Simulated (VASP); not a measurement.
The system is Cs2SnI6.

```xyz
9
Lattice="0.0000 6.0186 6.0186 6.0186 0.0000 6.0186 6.0186 6.0186 0.0000" Properties=species:S:1:pos:R:3 pbc="T T T"
Cs    3.0093    3.0093    3.0093
Cs    9.0278    9.0278    9.0278
Sn    0.0000    0.0000    0.0000
I     2.9111    6.0186    6.0186
I     6.0186    2.9111    6.0186
I     9.1260    6.0186    6.0186
I     6.0186    9.1260    6.0186
I     6.0186    6.0186    2.9111
I     6.0186    6.0186    9.1260
```

* Program: VASP 6.6.1
* Task: relaxation of cell and atoms
* Functional: LDA
* Potentials or basis: VASP PAW LDA potentials, release 64 (Cs_sv, Sn_d, I)
* Cutoff: 500 eV
* k mesh: 6 × 6 × 6
* Occupations: gaussian, width 0.01 eV
* Spin: no spin polarisation

At the start: pressure -2.0 GPa; volume 48.45 Å³/atom.

**Question.** How do energy, volume and symmetry change on relaxing?

**Answer.** Over 10 steps the energy falls by 58.5 meV/atom and the volume is 39.98 Å³/atom (-17.5 %); space group Fm-3m (No. 225, to 0.1 Å) before and after.

Step by step:
```
step  energy change (eV)  largest force (eV/Å)  pressure (GPa)  volume (Å³)
   1              0.0000                0.2202           -2.03       436.02
   2             -0.3054                0.3704           -0.43       398.35
   3             -0.3103                0.4649           -0.14       393.66
   4             -0.3724                0.4060           -0.12       386.96
   5             -0.4987                0.2283            0.11       367.30
   6             -0.3384                0.2507            1.63       330.01
   7             -0.5160                0.1645            0.35       358.90
   8             -0.5175                0.1230            0.45       355.47
   9             -0.5131                0.1465           -0.50       365.30
  10             -0.5264                0.0037            0.00       359.81
```

Final structure:
```xyz
9
Lattice="0.0000 5.6452 5.6452 5.6452 0.0000 5.6452 5.6452 5.6452 0.0000" Properties=species:S:1:pos:R:3 pbc="T T T"
Cs    2.8226    2.8226    2.8226
Cs    8.4678    8.4678    8.4678
Sn    0.0000    0.0000    0.0000
I     2.8481    5.6452    5.6452
I     5.6452    2.8481    5.6452
I     8.4423    5.6452    5.6452
I     5.6452    8.4423    5.6452
I     5.6452    5.6452    2.8481
I     5.6452    5.6452    8.4423
```

Caveat: the volume moved by over 15 % at a fixed basis, so the end points are rough.

The LDA cell relaxation behind this (9 atoms in its input) took 38 min of wall time on one MPI rank of virtual AMD Turin. Launch command: `mpirun -np 1 vasp_std > vasp.out`. The host was shared, so the time is rough.
